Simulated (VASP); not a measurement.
Set up this calculation in VASP 6.6.1, as the native input.

- Task: single point
- Functional: r2SCAN
- Potentials or basis: VASP PAW PBE potentials, release 64 (C, Si)
- Cutoff: 580 eV
- k mesh: 9 × 9 × 1
- Occupations: gaussian, width 0.02 eV
- Spin: no spin polarisation
- Dipole correction: yes
- Further INCAR settings: ALGO = Normal; EDIFF = 1e-06; NBANDS = 11

SiC, a slab with vacuum:

```xyz
2
Lattice="3.1230 0.0000 0.0000 -1.5615 2.7046 0.0000 0.0000 0.0000 28.0000" Properties=species:S:1:pos:R:3 pbc="T T T"
C     0.0000    1.8031   14.0715
Si    1.5615    0.9015   13.9285
```

One way to write it, as run:

POSCAR

```
SiC
1.0
    3.1230000000      0.0000000000      0.0000000000
   -1.5615000000      2.7045973360      0.0000000000
    0.0000000000      0.0000000000     28.0000000000
C Si
1 1
Direct
    0.3333333333      0.6666666667      0.5025535714
    0.6666666667      0.3333333333      0.4974464286
```

INCAR.step1

```
ALGO = Normal
DIPOL = 0.5 0.5 0.500
EDIFF = 1E-5
ENCUT = 580
GGA = PE
GGA_COMPAT = False
IDIPOL = 3
ISMEAR = 0
LASPH = True
LCHARG = False
LDIPOL = True
LREAL = False
LWAVE = True
NBANDS = 11
NELM = 120
NELMDL = -8
PREC = Accurate
SIGMA = 0.02
```

INCAR.step2

```
ALGO = Normal
DIPOL = 0.5 0.5 0.500
EDIFF = 1E-6
ENCUT = 580
GGA_COMPAT = False
IDIPOL = 3
ISIF = 2
ISMEAR = 0
ISTART = 1
LASPH = True
LCHARG = False
LDIPOL = True
LMIXTAU = True
LREAL = False
LWAVE = False
METAGGA = R2SCAN
NBANDS = 11
NELM = 120
PREC = Accurate
SIGMA = 0.02
```

KPOINTS

```
k-points
0
Gamma
  9 9 1
```

Potentials or basis: VASP PAW PBE potentials, release 64 (C, Si).

The run is started by

```console
$ cat potpaw_PBE.64/C/POTCAR potpaw_PBE.64/Si/POTCAR > POTCAR
$ cp INCAR.step1 INCAR
$ mpirun -np 1 vasp_std > vasp.out
$ cp INCAR.step2 INCAR
$ mpirun -np 1 vasp_std > vasp.out
```

It gave:

```
Largest force          : 0.916 eV/Å
Band gap on the k mesh : 2.60 eV
```

Caveat: the PAW data sets were made with another functional, which shifts forces and pressure a little.

Wall time 2.6 min on 1 thread of Intel(R) Xeon(R) 6975P-C (Granite Rapids), on a shared host, peak memory 0.45 GiB.
